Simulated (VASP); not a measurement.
# ScIn3As2 (P6mm) in VASP: single point with PBE

Aim: the single point of ScIn3As2 with PBE.

All numbers are computed with VASP 6.6.1; they aren't measurements. Logs are shortened: lines on timing, memory, paths and dates and some standing lists are left out, and cuts for length are marked.

## (1) The cell of the first run

The structure is hexagonal, space group P6mm (No. 183). The conventional cell has a = 5.733 Å, b = 5.733 Å, c = 5.254 Å, α = 90.00°, β = 90.00°, γ = 120.00°. Within 4.5 Å of Sc (site symmetry 6mm) lie 6 As at 3.39 Å and 12 In at 3.42 to 4.43 Å. In (site symmetry 2mm) has 4 In at 2.87 Å and 4 As at 3.09 to 3.12 Å and 2 Sc at 3.42 Å within 3.8 Å. As (site symmetry 3m) has 6 In at 3.09 to 3.12 Å and 3 As at 3.31 Å and 3 Sc at 3.39 Å within 4.1 Å.

The cell was generated, and may not be a known phase.

## (2) Single point, PBE, collinear spin

INCAR

```
PREC = Accurate
ENCUT = 520
EDIFF = 1E-7
ISMEAR = 0
SIGMA = 0.1
LREAL = False
LASPH = True
NELM = 150
ALGO = Normal
ISIF = 2
LWAVE = False
LCHARG = False
ISPIN = 2
MAGMOM = 1 0 0 0 0 0
LORBIT = 11
LMAXMIX = 4
GGA = PE
NBANDS = 43
```

KPOINTS

```
Automatic mesh
0
Gamma
  6 6 4
```

POSCAR

```
ScIn3As2
1.0
    5.7334610131      0.0000000000      0.0000000000
   -2.8667305066      4.9653228890      0.0000000000
    0.0000000000      0.0000000000      5.2535666612
Sc In As
1 3 2
Direct
    0.0000000000      0.0000000000      0.8307251087
    0.5000000000      0.5000000000      0.4741421900
    0.5000000000      0.0000000000      0.4741421900
    0.0000000000      0.5000000000      0.4741421900
    0.6666666667      0.3333333333      0.9702426355
    0.3333333333      0.6666666667      0.9702426355
```

Potentials or basis: VASP PAW PBE potentials, release 64 (Sc_sv, In_d, As).

The run is started by

```console
$ cat potpaw_PBE.64/Sc_sv/POTCAR potpaw_PBE.64/In_d/POTCAR potpaw_PBE.64/As/POTCAR > POTCAR
$ mpirun -np 1 vasp_std > vasp.out
```

OUTCAR:

```text
PREC = Accurate
   ENCUT = 520
   EDIFF = 1E-7
   ISMEAR = 0
   LREAL = False
   LASPH = True
   NELM = 150
   ISIF = 2
   ISPIN = 2
   LORBIT = 11
   GGA = PE

 ion  position               nearest neighbor table
   1  0.000  0.000  0.831-   3 3.42   3 3.42   2 3.42   2 3.42   4 3.42   4 3.42
   2  0.500  0.500  0.474-   4 2.87   4 2.87   3 2.87   3 2.87   5 3.09   6 3.09   5 3.12   6 3.12
                             1 3.42   1 3.42
   3  0.500  0.000  0.474-   4 2.87   4 2.87   2 2.87   2 2.87   5 3.09   6 3.09   5 3.12   6 3.12
                             1 3.42   1 3.42
   4  0.000  0.500  0.474-   2 2.87   2 2.87   3 2.87   3 2.87   5 3.09   6 3.09   5 3.12   6 3.12
                             1 3.42   1 3.42
   5  0.667  0.333  0.970-   4 3.09   3 3.09   2 3.09   4 3.12   3 3.12   2 3.12
   6  0.333  0.667  0.970-   4 3.09   3 3.09   2 3.09   4 3.12   3 3.12   2 3.12

  LATTYP: Found a hexagonal cell.
 ALAT       =     5.7334610131
 C/A-ratio  =     0.9162993608

  Lattice vectors:

 A1 = (   5.7334610131,   0.0000000000,   0.0000000000)
 A2 = (  -2.8667305066,   4.9653228890,   0.0000000000)
 A3 = (   0.0000000000,   0.0000000000,   5.2535666612)

Analysis of symmetry for initial positions (statically):
=====================================================================
 Subroutine PRICEL returns:
 Original cell was already a primitive cell.

 Routine SETGRP: Setting up the symmetry group for a
 hexagonal supercell.

 Subroutine GETGRP returns: Found 12 space group operations
 (whereof 12 operations were pure point group operations)
 out of a pool of 24 trial point group operations.

The static configuration has the point symmetry C_6v.

Analysis of symmetry for dynamics (positions and initial velocities):
=====================================================================
 Subroutine PRICEL returns:
 Original cell was already a primitive cell.

 Routine SETGRP: Setting up the symmetry group for a
 hexagonal supercell.

 Subroutine GETGRP returns: Found 12 space group operations
 (whereof 12 operations were pure point group operations)
 out of a pool of 24 trial point group operations.

The dynamic configuration has the point symmetry C_6v.

Analysis of structural, dynamic, and magnetic symmetry:
=====================================================================
 Subroutine PRICEL returns:
 Original cell was already a primitive cell.

 Routine SETGRP: Setting up the symmetry group for a
 hexagonal supercell.

 Subroutine GETGRP returns: Found 12 space group operations
 (whereof 12 operations were pure point group operations)
 out of a pool of 24 trial point group operations.

The overall configuration has the point symmetry C_6v.

 Subroutine INISYM returns: Found 12 space group operations
 (whereof 12 operations are pure point group operations),
 and found     1 'primitive' translations

----------------------------------------------------------------------------------------

                                     Primitive cell

  volume of cell :     149.5611

  direct lattice vectors                    reciprocal lattice vectors
     5.733461013  0.000000000  0.000000000     0.174414720  0.100698386  0.000000000
    -2.866730507  4.965322889  0.000000000     0.000000000  0.201396772  0.000000000
     0.000000000  0.000000000  5.253566661     0.000000000  0.000000000  0.190346876

  length of vectors
     5.733461013  5.733461013  5.253566661     0.201396772  0.201396772  0.190346876

  position of ions in fractional coordinates (direct lattice)
     0.000000000  0.000000000  0.830725109
     0.500000000  0.500000000  0.474142190
     0.500000000  0.000000000  0.474142190
     0.000000000  0.500000000  0.474142190
     0.666666667  0.333333333  0.970242636
     0.333333333  0.666666667  0.970242636

  ion indices of the primitive-cell ions
   primitive index   ion index
                 1           1
                 2           2
                 3           3
                 4           4
                 5           5
                 6           6

----------------------------------------------------------------------------------------

 KPOINTS: Automatic mesh

Automatic generation of k-mesh.
 Grid dimensions read from file:
 generate k-points for:    6    6    4

 Generating k-lattice:

  Cartesian coordinates                     Fractional coordinates (reciprocal lattice)
     0.029069120  0.016783064  0.000000000     0.166666667  0.000000000  0.000000000
     0.000000000  0.033566129  0.000000000     0.000000000  0.166666667  0.000000000
     0.000000000  0.000000000  0.047586719     0.000000000  0.000000000  0.250000000

  Length of vectors
     0.033566129  0.033566129  0.047586719

  Shift w.r.t. Gamma in fractional coordinates (k-lattice)
     0.000000000  0.000000000  0.000000000

 Subroutine IBZKPT returns following result:
 ===========================================

 Found     21 irreducible k-points:

 Following reciprocal coordinates:
            Coordinates               Weight
  0.000000  0.000000  0.000000      1.000000
  0.166667  0.000000  0.000000      6.000000
  0.333333  0.000000  0.000000      6.000000
  0.500000  0.000000  0.000000      3.000000
  0.166667  0.166667  0.000000      6.000000
  0.333333  0.166667  0.000000     12.000000
[... 13 lines left out ...]
  0.333333  0.166667  0.500000     12.000000
  0.333333  0.333333  0.500000      2.000000
   k-points           NKPTS =     21   k-points in BZ     NKDIM =     21   number of bands    NBANDS=     43
   number of dos      NEDOS =    301   number of ions     NIONS =      6
   total plane-waves  NPLWV =  92160
   dimension x,y,z NGX =    48 NGY =   48 NGZ =   40
   dimension x,y,z NGXF=    96 NGYF=   96 NGZF=   80
   ions per type =               1   3   2
   NGX,Y,Z   is equivalent  to a cutoff of  13.92, 13.92, 12.66 a.u.
   NGXF,Y,Z  is equivalent  to a cutoff of  27.84, 27.84, 25.32 a.u.
 SYSTEM =  unknown system
   PREC   = accura    normal or accurate (medium, high low for compatibility)
   ISTART =      0    job   : 0-new  1-cont  2-samecut
   ICHARG =      2    charge: 1-file 2-atom 10-const
   ISPIN  =      2    spin polarized calculation?
   LNONCOLLINEAR =      F non collinear calculations
   LSORBIT =      F    spin-orbit coupling
   LASPH  =      T    aspherical Exc in radial PAW
   ENCUT  =  520.0 eV  38.22 Ry    6.18 a.u.  10.66 10.66  9.77*2*pi/ulx,y,z
   NELM   =    150;   NELMIN=  2; NELMDL= -5     # of ELM steps
   EDIFF  = 0.1E-06   stopping-criterion for ELM
   LREAL  =      F    real-space projection
   EDIFFG = 0.1E-05   stopping-criterion for IOM
   NSW    =      0    number of steps for IOM
   IBRION =     -1    ionic relax: 0-MD 1-quasi-New 2-CG
   NFREE  =      0    steps in history (QN), initial steepest desc. (CG)
   ISIF   =      2    stress and relaxation
   ISYM   =      2    0-nonsym 1-usesym 2-fastsym
   POTIM  = 0.5000    time-step for ionic-motion
   TEBEG  =    0.0;   TEEND  =   0.0 temperature during run
   PSTRESS=    0.0 pullay stress
   NELECT =      60.0000    total number of electrons
   NUPDOWN=      -1.0000    fix difference up-down
   EMIN   =  10.00;   EMAX   =-10.00  energy-range for DOS
   EFERMI =   0.00;   METHOD = LEGACY
   ISMEAR =     0;   SIGMA  =   0.10  broadening in eV -4-tet -1-fermi 0-gaus
   EFERMI_NEDOS =   21; number of points for ismear=-14 and -15
   IALGO  =     38    algorithm
   IMIX   =      4    mixing-type and parameters
     AMIX     =   0.40;   BMIX     =  1.00
     AMIX_MAG =   1.60;   BMIX_MAG =  1.00
  volume/ion in A,a.u.               =      24.93       168.21
  Fermi-wavevector in a.u.,A,eV,Ry     =   1.207403  2.281662 19.834884  1.457823
  Thomas-Fermi vector in A             =   2.343042
   LORBIT       =     11    0 simple, 1 ext, 2 COOP (PROOUT), +10 PAW based schemes
   GGA     = PE    functional components
   LHFCALC =     F    Hartree Fock is set to
   AEXX    =    0.0000 exact exchange contribution
   IVDW    =     0    specifies the selected vdW correction
   LEPSILON=     F    determine dielectric tensor
   LRPA    =     F    only Hartree local field effects (RPA)
 spin polarized calculation
 Gauss-broadening in eV      SIGMA  =   0.10
  energy-cutoff  :      520.00
  volume of cell :      149.56
 maximum number of plane-waves:      4063
 NGX is ok and might be reduce to    48

 number of electron      59.9999998 magnetization      -0.0016590

 number of electron      59.9999998 magnetization       0.0000461

 Free energy of the ion-electron system (eV)
  ---------------------------------------------------
  ext. energy  EPLUGINS =         0.00000000
  ---------------------------------------------------
  free energy    TOTEN  =       -22.56936609 eV

  energy without entropy =      -22.55663241  energy(sigma->0) =      -22.56299925

 E-fermi :   6.1621     XC(G=0):  -9.9449

 val. band max:        5.9523869513   @ k =   0.1667   0.0000   0.0000
 cond. band min:       6.1714425455   @ k =   0.0000   0.0000   0.0000
 fundamental gap:      0.2190555942
 Fermi energy:         6.1621427646

 spin component 1

 k-point     1 :       0.0000    0.0000    0.0000
  band No.  band energies     occupation
      1     -44.6388      1.00000
      2     -23.3602      1.00000
      3     -23.1656      1.00000
      4     -23.1656      1.00000
      5      -9.4404      1.00000
      6      -9.1895      1.00000
[... 34 lines left out ...]
     41       9.2236      0.00000
     42      10.9399      0.00000

 k-point     2 :       0.1667    0.0000    0.0000
  band No.  band energies     occupation
      1     -44.6388      1.00000
      2     -23.3602      1.00000
      3     -23.1657      1.00000
      4     -23.1656      1.00000
      5      -9.3846      1.00000
      6      -9.1736      1.00000
[... 844 lines left out ...]
     41      10.4641      0.00000
     42      10.5223      0.00000

 k-point    21 :       0.3333    0.3333    0.5000
  band No.  band energies     occupation
      1     -44.6388      1.00000
      2     -23.3607      1.00000
      3     -23.1659      1.00000
      4     -23.1659      1.00000
      5      -9.0462      1.00000
      6      -8.9883      1.00000
[... 34 lines left out ...]
     41       9.9688      0.00000
     42      12.1978      0.00000
 Fermi energy:         6.1621427646

 spin component 2

 k-point     1 :       0.0000    0.0000    0.0000
  band No.  band energies     occupation
      1     -44.6388      1.00000
      2     -23.3602      1.00000
      3     -23.1655      1.00000
      4     -23.1655      1.00000
      5      -9.4404      1.00000
      6      -9.1895      1.00000
[... 34 lines left out ...]
     41       9.2236      0.00000
     42      10.9399      0.00000

 k-point     2 :       0.1667    0.0000    0.0000
  band No.  band energies     occupation
      1     -44.6388      1.00000
      2     -23.3602      1.00000
      3     -23.1657      1.00000
      4     -23.1656      1.00000
      5      -9.3846      1.00000
      6      -9.1736      1.00000
[... 844 lines left out ...]
     41      10.4641      0.00000
     42      10.5223      0.00000

 k-point    21 :       0.3333    0.3333    0.5000
  band No.  band energies     occupation
      1     -44.6388      1.00000
      2     -23.3607      1.00000
      3     -23.1659      1.00000
      4     -23.1659      1.00000
      5      -9.0462      1.00000
      6      -8.9883      1.00000
[... 34 lines left out ...]
     41       9.9688      0.00000
     42      12.1978      0.00000
 [bands above 42 left out]

------------------------ aborting loop because EDIFF is reached ----------------------------------------

  FORCE on cell =-STRESS in cart. coord.  units (eV):
  Direction    XX          YY          ZZ          XY          YZ          ZX
  --------------------------------------------------------------------------------------
  -------------------------------------------------------------------------------------
  Total        0.0516432      0.0516432     -0.0144439     -0.0000000      0.0000000      0.0000000
  in kB        0.5532293      0.5532293     -0.1547305     -0.0000000      0.0000000      0.0000000
  external PRESSURE =       0.3172427 kB  Pullay stress =       0.0000000 kB

 VOLUME and BASIS-vectors are now :
 -----------------------------------------------------------------------------
  energy-cutoff  :      520.00
  volume of cell :      149.56
      direct lattice vectors                 reciprocal lattice vectors
     5.733461013  0.000000000  0.000000000     0.174414720  0.100698386  0.000000000
    -2.866730507  4.965322889  0.000000000     0.000000000  0.201396772  0.000000000
     0.000000000  0.000000000  5.253566661     0.000000000  0.000000000  0.190346876

 POSITION                                       TOTAL-FORCE (eV/Angst)
 -----------------------------------------------------------------------------------
      0.00000      0.00000      4.36427         0.000000      0.000000     -0.000653
      1.43337      2.48266      2.49094         0.000000     -0.000000      0.004707
      2.86673      0.00000      2.49094         0.000000      0.000000      0.004707
     -1.43337      2.48266      2.49094         0.000000     -0.000000      0.004707
      2.86673      1.65511      5.09723        -0.000000      0.000000     -0.006735
     -0.00000      3.31022      5.09723         0.000000     -0.000000     -0.006735
 -----------------------------------------------------------------------------------
    total drift:                               -0.000000     -0.000000      0.000243

  FREE ENERGIE OF THE ION-ELECTRON SYSTEM (eV)
  ---------------------------------------------------
  free  energy   TOTEN  =       -22.5693660886 eV

  energy  without entropy=      -22.5566324143  energy(sigma->0) =      -22.56299925

 total charge

# of ion       s       p       d       tot
------------------------------------------
    1        2.131   6.036   0.965   9.133
    2        0.935   0.648   9.874  11.456
    3        0.935   0.648   9.874  11.456
    4        0.935   0.648   9.874  11.456
    5        1.311   1.302   0.027   2.641
    6        1.311   1.302   0.027   2.641
--------------------------------------------------
tot          7.558  10.586  30.640  48.784

 magnetization (x)

# of ion       s       p       d       tot
------------------------------------------
    1       -0.000   0.000   0.000   0.000
    2       -0.000  -0.000   0.000  -0.000
    3       -0.000  -0.000   0.000  -0.000
    4       -0.000  -0.000   0.000  -0.000
    5       -0.000  -0.000   0.000  -0.000
    6       -0.000  -0.000   0.000  -0.000
--------------------------------------------------
tot         -0.000  -0.000   0.000   0.000
```

Wall time 7.8 min (1 thread of Intel Xeon 8481C, shared host); peak memory 0.49 GiB.

Results:

| Property | Result |
| --- | --- |
| Free energy | -22.5694 eV |
| Pressure | 0.0 GPa |
| Largest force | 0.007 eV/Å |
| Band gap on the k mesh | zero (filled and empty bands overlap) |
| Net moment | 0.00 μB per cell |
| Valence electrons inside the program's atomic spheres | Sc 9.13; In 11.46; As 2.64 |

Forces in eV/Å, atoms in the order of the input:
```
Sc   0.000  0.000 -0.001
In   0.000  0.000  0.005
In   0.000  0.000  0.005
In   0.000  0.000  0.005
As   0.000  0.000 -0.007
As   0.000  0.000 -0.007
```

Levels at points of the mesh, in eV from the Fermi level:
Spin up:
```
           k point  band 28  band 29  band 30  band 31  band 32  band 33
(0.00, 0.00, 0.00)    -2.26    -0.88     0.01     0.01     0.34     0.46
(0.50, 0.00, 0.00)    -0.99    -0.83    -0.66    -0.47     0.87     1.09
(0.00, 0.00, 0.50)    -1.66    -1.66    -0.82    -0.82     0.08     0.48
(0.50, 0.00, 0.50)    -0.52    -0.33     0.53     0.92     1.00     1.06
```
Spin down:
```tsv
k point	band 28	band 29	band 30	band 31	band 32	band 33
(0.00, 0.00, 0.00)	-2.26	-0.88	0.01	0.01	0.34	0.46
(0.50, 0.00, 0.00)	-0.99	-0.83	-0.66	-0.47	0.87	1.09
(0.00, 0.00, 0.50)	-1.66	-1.66	-0.82	-0.82	0.08	0.48
(0.50, 0.00, 0.50)	-0.52	-0.33	0.53	0.92	1.00	1.06
```

Caveat: spin-orbit coupling is left out, which moves the levels of the heavy elements.

The gap in the log of VASP goes by the Fermi energy; the results here count the filled bands.